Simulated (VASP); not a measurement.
Set up this calculation in VASP 6.6.1, as the native input.

- Task: single point
- Functional: PBE
- Potentials or basis: VASP PAW PBE potentials, release 64 (Zr_sv, Ti_sv, C)
- Cutoff: 600 eV
- k mesh: 8 × 8 × 8
- Occupations: gaussian, width 0.1 eV
- Spin: no spin polarisation
- Dipole correction: no
- Further INCAR settings: ALGO = Normal; EDIFF = 1e-06; NBANDS = 42

The structure of Zr3TiC4 lies in POSCAR:

```
Zr3TiC4
1.0
    4.6313393924      0.0000000000      0.0000000000
    0.0000000000      4.6313393924      0.0000000000
    0.0000000000      0.0000000000      4.6313393924
Zr Ti C
3 1 4
Direct
    0.5000000000      0.0000000000      0.5000000000
    0.0000000000      0.5000000000      0.5000000000
    0.5000000000      0.5000000000      0.0000000000
    0.0000000000      0.0000000000      0.0000000000
    0.5000000000      0.5000000000      0.5000000000
    0.0000000000      0.5000000000      0.0000000000
    0.5000000000      0.0000000000      0.0000000000
    0.0000000000      0.0000000000      0.5000000000
```

One way to write it, as run:

INCAR

```
  ALGO = Normal
  EDIFF = 1E-6
  ENCUT = 600
  GGA = PE
  GGA_COMPAT = False
  ISIF = 2
  ISMEAR = 0
  LASPH = True
  LCHARG = False
  LREAL = False
  LWAVE = False
  NBANDS = 42
  NELM = 120
  PREC = Accurate
  SIGMA = 0.1
```

KPOINTS

```
k-points
0
Gamma
  8 8 8
```

Potentials or basis: VASP PAW PBE potentials, release 64 (Zr_sv, Ti_sv, C).

Launch:

```bash
$ cat potpaw_PBE.64/Zr_sv/POTCAR potpaw_PBE.64/Ti_sv/POTCAR potpaw_PBE.64/C/POTCAR > POTCAR
$ mpirun -np 1 vasp_std > vasp.out
```

Results of the run:

```yaml
Pressure: 0.2 GPa
Band_gap_on_the_k_mesh: zero (bands 32 and 33 overlap by 0.72 eV)
```

Run time: 3.6 min on 1 thread of Intel Xeon 8481C, on a shared host, peak memory 0.34 GiB.
